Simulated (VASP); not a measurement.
# BP in VASP: single point with PBE+D3(BJ)

Aim: the single point of BP with PBE+D3(BJ).

Everything below comes from runs of VASP 6.6.1. Logs are shortened: lines on timing, memory, paths and dates and some standing lists are left out, and cuts for length are marked.

## 1. The cell of the first run

The cell holds a slab with vacuum, 2 atoms: a = 3.312 Å, b = 3.312 Å, c = 21.320 Å, α = 90.00°, β = 90.00°, γ = 120.00°.

## 2. Single point, PBE+D3(BJ)

File INCAR:

```
  PREC = Accurate
  ENCUT = 420
  EDIFF = 1E-6
  ISMEAR = 0
  SIGMA = 0.04
  LREAL = F
  LASPH = T
  NELM = 120
  ALGO = Normal
  ISIF = 2
  LWAVE = F
  LCHARG = F
  LDIPOL = T
  IDIPOL = 3
  DIPOL = 0.5 0.5 0.646
  GGA = PE
  IVDW = 12
  NBANDS = 11
  GGA_COMPAT = F
  NELMDL = -8
```

File KPOINTS:

```
regular mesh
0
Gamma
  12 12 1
```

File POSCAR:

```
BP
1.0
    3.3117447997      0.0000000000      0.0000000000
   -1.6558723999      2.8680551274      0.0000000000
    0.0000000000      0.0000000000     21.3200000000
B P
1 1
Direct
    0.3333333333      0.6666666667      0.6464101128
    0.0000000000      0.0000000000      0.6454353987
```

Potentials or basis: VASP PAW PBE potentials, release 64 (B, P).

Launch:

```bash
> cat potpaw_PBE.64/B/POTCAR potpaw_PBE.64/P/POTCAR > POTCAR
> mpirun -np 1 vasp_std > vasp.out
```

OUTCAR:

```text
PREC = Accurate
   ENCUT = 420
   EDIFF = 1E-6
   ISMEAR = 0
   LREAL = F
   LASPH = T
   NELM = 120
   ISIF = 2
   GGA = PE
   IVDW = 12
   NELMDL = -8
 IVDW          = 12

 ion  position               nearest neighbor table
   1  0.333  0.667  0.646-   2 1.91   2 1.91   2 1.91
   2  0.000  0.000  0.645-   1 1.91   1 1.91   1 1.91

  LATTYP: Found a hexagonal cell.
 ALAT       =     3.3117447997
 C/A-ratio  =     6.4376941128

  Lattice vectors:

 A1 = (   3.3117447997,   0.0000000000,   0.0000000000)
 A2 = (  -1.6558723999,   2.8680551274,   0.0000000000)
 A3 = (   0.0000000000,   0.0000000000,  21.3200000000)

Analysis of symmetry for initial positions (statically):
=====================================================================
 Subroutine PRICEL returns:
 Original cell was already a primitive cell.

 Routine SETGRP: Setting up the symmetry group for a
 hexagonal supercell.

 Subroutine GETGRP returns: Found  6 space group operations
 (whereof  6 operations were pure point group operations)
 out of a pool of 24 trial point group operations.

The static configuration has the point symmetry C_3v.

Analysis of symmetry for dynamics (positions and initial velocities):
=====================================================================
 Subroutine PRICEL returns:
 Original cell was already a primitive cell.

 Routine SETGRP: Setting up the symmetry group for a
 hexagonal supercell.

 Subroutine GETGRP returns: Found  6 space group operations
 (whereof  6 operations were pure point group operations)
 out of a pool of 24 trial point group operations.

The dynamic configuration has the point symmetry C_3v.

 Subroutine INISYM returns: Found  6 space group operations
 (whereof  6 operations are pure point group operations),
 and found     1 'primitive' translations

----------------------------------------------------------------------------------------

                                     Primitive cell

  volume of cell :     202.5030

  direct lattice vectors                    reciprocal lattice vectors
     3.311744800  0.000000000  0.000000000     0.301955634  0.174334166  0.000000000
    -1.655872400  2.868055127  0.000000000     0.000000000  0.348668333  0.000000000
     0.000000000  0.000000000 21.320000000     0.000000000  0.000000000  0.046904315

  length of vectors
     3.311744800  3.311744800 21.320000000     0.348668333  0.348668333  0.046904315

  position of ions in fractional coordinates (direct lattice)
     0.333333333  0.666666667  0.646410113
     0.000000000  0.000000000  0.645435399

  ion indices of the primitive-cell ions
   primitive index   ion index
                 1           1
                 2           2

----------------------------------------------------------------------------------------

 KPOINTS: regular mesh

Automatic generation of k-mesh.
 Grid dimensions read from file:
 generate k-points for:   12   12    1

 Generating k-lattice:

  Cartesian coordinates                     Fractional coordinates (reciprocal lattice)
     0.025162969  0.014527847  0.000000000     0.083333333  0.000000000  0.000000000
     0.000000000  0.029055694  0.000000000     0.000000000  0.083333333  0.000000000
     0.000000000  0.000000000  0.046904315     0.000000000  0.000000000  1.000000000

  Length of vectors
     0.029055694  0.029055694  0.046904315

  Shift w.r.t. Gamma in fractional coordinates (k-lattice)
     0.000000000  0.000000000  0.000000000

 Subroutine IBZKPT returns following result:
 ===========================================

 Found     19 irreducible k-points:

 Following reciprocal coordinates:
            Coordinates               Weight
  0.000000  0.000000  0.000000      1.000000
  0.083333 -0.000000  0.000000      6.000000
  0.166667 -0.000000  0.000000      6.000000
  0.250000 -0.000000  0.000000      6.000000
  0.333333  0.000000  0.000000      6.000000
  0.416667  0.000000  0.000000      6.000000
[... 11 lines left out ...]
  0.333333  0.250000  0.000000     12.000000
  0.333333  0.333333  0.000000      2.000000
   k-points           NKPTS =     19   k-points in BZ     NKDIM =     19   number of bands    NBANDS=     11
   number of dos      NEDOS =    301   number of ions     NIONS =      2
   total plane-waves  NPLWV =  82944
   dimension x,y,z NGX =    24 NGY =   24 NGZ =  144
   dimension x,y,z NGXF=    48 NGYF=   48 NGZF=  288
   ions per type =               1   1
   NGX,Y,Z   is equivalent  to a cutoff of  12.05, 12.05, 11.23 a.u.
   NGXF,Y,Z  is equivalent  to a cutoff of  24.10, 24.10, 22.46 a.u.
 SYSTEM =  unknown system
   PREC   = accura    normal or accurate (medium, high low for compatibility)
   ISTART =      0    job   : 0-new  1-cont  2-samecut
   ICHARG =      2    charge: 1-file 2-atom 10-const
   ISPIN  =      1    spin polarized calculation?
   LNONCOLLINEAR =      F non collinear calculations
   LSORBIT =      F    spin-orbit coupling
   LASPH  =      T    aspherical Exc in radial PAW
   ENCUT  =  420.0 eV  30.87 Ry    5.56 a.u.   5.53  5.53 35.63*2*pi/ulx,y,z
   NELM   =    120;   NELMIN=  2; NELMDL= -8     # of ELM steps
   EDIFF  = 0.1E-05   stopping-criterion for ELM
   LREAL  =      F    real-space projection
   EDIFFG = 0.1E-04   stopping-criterion for IOM
   NSW    =      0    number of steps for IOM
   IBRION =     -1    ionic relax: 0-MD 1-quasi-New 2-CG
   NFREE  =      0    steps in history (QN), initial steepest desc. (CG)
   ISIF   =      2    stress and relaxation
   ISYM   =      2    0-nonsym 1-usesym 2-fastsym
   POTIM  = 0.5000    time-step for ionic-motion
   TEBEG  =    0.0;   TEEND  =   0.0 temperature during run
   PSTRESS=    0.0 pullay stress
   NELECT =       8.0000    total number of electrons
   NUPDOWN=      -1.0000    fix difference up-down
   EMIN   =  10.00;   EMAX   =-10.00  energy-range for DOS
   EFERMI =   0.00;   METHOD = LEGACY
   ISMEAR =     0;   SIGMA  =   0.04  broadening in eV -4-tet -1-fermi 0-gaus
   EFERMI_NEDOS =   21; number of points for ismear=-14 and -15
   IALGO  =     38    algorithm
   IMIX   =      4    mixing-type and parameters
     AMIX     =   0.40;   BMIX     =  1.00
     AMIX_MAG =   1.60;   BMIX_MAG =  1.00
  volume/ion in A,a.u.               =     101.25       683.28
  Fermi-wavevector in a.u.,A,eV,Ry     =   0.557563  1.053642  4.229739  0.310877
  Thomas-Fermi vector in A             =   1.592213
   LORBIT       =      0    0 simple, 1 ext, 2 COOP (PROOUT), +10 PAW based schemes
   GGA     = PE    functional components
   LHFCALC =     F    Hartree Fock is set to
   AEXX    =    0.0000 exact exchange contribution
   IVDW    =    12    specifies the selected vdW correction
   LEPSILON=     F    determine dielectric tensor
   LRPA    =     F    only Hartree local field effects (RPA)
 non-spin polarized calculation
 Gauss-broadening in eV      SIGMA  =   0.04
  energy-cutoff  :      420.00
  volume of cell :      202.50
 maximum number of plane-waves:      4021
 NGX is ok and might be reduce to    24
   NGX = 11   NGY = 11   NGZ = 71

 dipolmoment           0.000000      0.000000     -0.000000 electrons x Angstroem

 number of electron       8.0000000 magnetization

 dipolmoment           0.000000      0.000000      0.000159 electrons x Angstroem

 Free energy of the ion-electron system (eV)
  ---------------------------------------------------
  ext. energy  EPLUGINS =         0.00000000
  ---------------------------------------------------
  free energy    TOTEN  =       -12.08047251 eV

  energy without entropy =      -12.08047251  energy(sigma->0) =      -12.08047251

 E-fermi :  -3.6366     XC(G=0):  -1.9960

 val. band max:       -3.8185785770   @ k =   0.3333   0.3333   0.0000
 cond. band min:      -2.8287742205   @ k =   0.3333   0.3333   0.0000
 fundamental gap:      0.9898043566
 Fermi energy:        -3.6366431578

 k-point     1 :       0.0000    0.0000    0.0000
  band No.  band energies     occupation
      1     -17.0101      2.00000
      2      -7.5681      2.00000
      3      -5.4874      2.00000
      4      -5.4874      2.00000
      5       0.0977      0.00000
      6       0.6197      0.00000
      7       0.6197      0.00000
      8       0.7809      0.00000
      9       1.2360      0.00000
     10       1.5199      0.00000
     11       2.3887      0.00000

 k-point     2 :       0.0833   -0.0000    0.0000
  band No.  band energies     occupation
      1     -16.9119      2.00000
      2      -7.4619      2.00000
      3      -6.0237      2.00000
      4      -5.6732      2.00000
      5       0.1615      0.00000
      6       0.4166      0.00000
      7       1.0169      0.00000
      8       1.3594      0.00000
      9       1.4019      0.00000
     10       1.6567      0.00000
     11       2.5128      0.00000

 k-point     3 :       0.1667   -0.0000    0.0000
  band No.  band energies     occupation
      1     -16.6205      2.00000
      2      -7.2537      2.00000
      3      -7.1461      2.00000
      4      -6.1058      2.00000
      5      -0.1256      0.00000
      6       0.6616      0.00000
      7       1.7276      0.00000
      8       2.0125      0.00000
      9       2.0781      0.00000
     10       2.4552      0.00000
     11       2.6359      0.00000
[... 197 lines left out ...]
 k-point    18 :       0.3333    0.2500    0.0000
  band No.  band energies     occupation
      1     -14.1296      2.00000
      2     -11.4165      2.00000
      3      -9.2966      2.00000
      4      -4.2344      2.00000
      5      -2.4377      0.00000
      6       2.2474      0.00000
      7       2.9727      0.00000
      8       3.9989      0.00000
      9       4.8847      0.00000
     10       5.9840      0.00000
     11       6.1627      0.00000

 k-point    19 :       0.3333    0.3333    0.0000
  band No.  band energies     occupation
      1     -13.9124      2.00000
      2     -11.5018      2.00000
      3      -9.6584      2.00000
      4      -3.8186      2.00000
      5      -2.8288      0.00000
      6       2.6556      0.00000
      7       3.0946      0.00000
      8       4.4473      0.00000
      9       5.0581      0.00000
     10       6.4295      0.00000
     11       6.4469      0.00000

------------------------ aborting loop because EDIFF is reached ----------------------------------------

 vacuum level on the upper side and lower side of the slab       (xc-potential included)        -0.116        -0.118

 Edisp (eV)   -0.24038

 E8    (eV) :    -0.0947

  FORCE on cell =-STRESS in cart. coord.  units (eV):
  Direction    XX          YY          ZZ          XY          YZ          ZX
  --------------------------------------------------------------------------------------
  -------------------------------------------------------------------------------------
  Total      -3.14387    -3.14387    -0.00579     0.00000     0.00000    -0.00000
  in kB     -24.87385   -24.87385    -0.04583     0.00000     0.00000    -0.00000
  external pressure =      -16.60 kB  Pullay stress =        0.00 kB

 VOLUME and BASIS-vectors are now :
 -----------------------------------------------------------------------------
  energy-cutoff  :      420.00
  volume of cell :      202.50
      direct lattice vectors                 reciprocal lattice vectors
     3.311744800  0.000000000  0.000000000     0.301955634  0.174334166  0.000000000
    -1.655872400  2.868055127  0.000000000     0.000000000  0.348668333  0.000000000
     0.000000000  0.000000000 21.320000000     0.000000000  0.000000000  0.046904315

 POSITION                                       TOTAL-FORCE (eV/Angst)
 -----------------------------------------------------------------------------------
     -0.00000      1.91204     13.78146        -0.000000      0.000000     -0.061942
      0.00000      0.00000     13.76068         0.000000     -0.000000      0.061942
 -----------------------------------------------------------------------------------
    total drift:                                0.000000      0.000000      0.000163

  FREE ENERGIE OF THE ION-ELECTRON SYSTEM (eV)
  ---------------------------------------------------
  free  energy   TOTEN  =       -12.3208512710 eV

  energy  without entropy=      -12.3208512710  energy(sigma->0) =      -12.32085127

 vacuum level on the upper side and lower side of the slab         1.319         1.316
```

Wall time 68 s (1 thread of AMD EPYC 7R43 (Zen 3), shared host); peak memory 0.23 GiB.

Results:

| Quantity | Value |
| --- | --- |
| Free energy | -12.3209 eV |
| Largest force | 0.062 eV/Å |
| Band gap on the k mesh | 0.99 eV |
| Dispersion energy per atom | -0.120 eV |

Forces on the atoms (eV/Å):
```
B    0.000  0.000 -0.062
P    0.000  0.000  0.062
```

Levels at points of the mesh, in eV from the valence-band top:
| k point | band 2 | band 3 | band 4 | band 5 | band 6 | band 7 |
| --- | --- | --- | --- | --- | --- | --- |
| (0.00, 0.00, 0.00) | -3.75 | -1.67 | -1.67 | 3.92 | 4.44 | 4.44 |
| (0.50, 0.00, 0.00) | -7.97 | -3.50 | -0.93 | 1.54 | 2.58 | 7.77 |
